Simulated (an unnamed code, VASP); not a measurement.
**One calculation of MgTeSe3, two programs**

```xyz
5
Lattice="3.5745 2.0638 2.9311 -3.5745 2.0638 2.9311 0.0000 -4.1275 2.9311" Properties=species:S:1:pos:R:3 pbc="T T T"
Mg    0.0000    0.0000    0.0778
Te    0.0000    0.0000    4.5570
Se    0.0000    2.0616    3.0803
Se    1.7854   -1.0308    3.0803
Se   -1.7854   -1.0308    3.0803
```

Change from the starting cell: species swapped into the CsHgCl3 type (R3m, No. 160).

Alike in both runs: task relaxation of cell and atoms; functional PBE; k mesh 3 × 3 × 3; occupations gaussian, width 0.1 eV; no spin polarisation.

|  | VASP | unnamed code |
| --- | --- | --- |
| version | VASP 6.6.1 | unnamed code |
| potentials or method | VASP PAW PBE potentials, release 64 (Mg, Te, Se), cutoff 600 eV | scalar-relativistic, plane waves, PAW |
| valence electrons in the cell | 26 | 74 |

```csv
,VASP,unnamed code,unnamed code less VASP
"gap on the k mesh at the Fermi level, each at its own relaxed structure (eV)",0.97,0.96,-0.007
relaxed volume (Å³/atom),35.31,35.45,+0.144
relaxed cell length with the largest relative difference (Å),5.636,5.646,+0.0104
```

VASP's potentials hold 26 valence electrons a cell and the unnamed code's 74, so a difference there can come from the potentials and not from the codes.

Neither program's run includes spin-orbit coupling. Noted on VASP's run: the volume moved by over 15 %.

How long it took:

|  | VASP | unnamed code |
| --- | --- | --- |
| wall time | not given | 135 s |
| run on | 1 core | 1 thread |
| processor | Intel Xeon Platinum 8488C (Sapphire Rapids) | Intel Xeon at 2.5 GHz (Skylake/Cascade Lake) |
| launch command | `mpirun -np 1 vasp_std > vasp.out` | `dft run input.yaml --threads 1 --pin off --max-ram 2560MiB --backend cpu --events-out ev --progress --plain --runs-dir out` |

Each time is that of a single run on a host shared with other jobs, which can slow it. The unnamed code's time covers its whole relaxation, of 16 steps. The unnamed code was a development build.
